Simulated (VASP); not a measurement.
Input of a VASP 6.6.1 run:

File POSCAR:

```
H
1.0
    8.0000000000      0.0000000000      0.0000000000
    0.0000000000      8.0000000000      0.0000000000
    0.0000000000      0.0000000000      8.0000000000
H
2
Direct
    0.5000000000      0.5000000000      0.4093750000
    0.5000000000      0.5000000000      0.5906250000
```

Contents of INCAR.step1:

```
SYSTEM = H
PREC = Accurate
ENCUT = 400
EDIFF = 1E-5
ISMEAR = 0
SIGMA = 0.01
LREAL = .False.
LASPH = .True.
NELM = 120
ALGO = Normal
ISIF = 2
LWAVE = .True.
GGA = PE
NBANDS = 8
GGA_COMPAT = .False.
NELMDL = -8
```

Contents of INCAR.step2:

```
SYSTEM = H
PREC = Accurate
ENCUT = 400
EDIFF = 1E-6
ISMEAR = 0
SIGMA = 0.01
LREAL = .False.
LASPH = .True.
NELM = 120
ALGO = Normal
ISIF = 2
LWAVE = .False.
LCHARG = .True.
GGA = PE
LHFCALC = .True.
HFSCREEN = 0.2079
PRECFOCK = Normal
LELF = .True.
LVHAR = .True.
ISTART = 1
NBANDS = 8
GGA_COMPAT = .False.
```

The input KPOINTS:

```
regular mesh
0
Gamma
  1 1 1
  0 0 0
```

Potentials or basis: VASP PAW PBE potentials, release 64 (H).

Run with:

```sh
$ cat potpaw_PBE.64/H/POTCAR > POTCAR
$ cp INCAR.step1 INCAR
$ mpirun -np 1 vasp_gam > vasp.out
$ cp INCAR.step2 INCAR
$ mpirun -np 1 vasp_gam > vasp.out
```

Estimate the largest force.

4.484 eV/Å.

What does it give for the gap between the frontier levels?

6.46 eV.

Forces in eV/Å, atoms in the order of the input:
```
H    0.000  0.000  4.484
H    0.000  0.000 -4.484
```

Caveat: the PAW data sets were made with another functional, which shifts forces and pressure a little.

Timing: the HSE06 single point behind this (2 atoms in its input) took 66 s on one MPI rank of Intel Xeon 8259CL. The host was shared with other jobs.
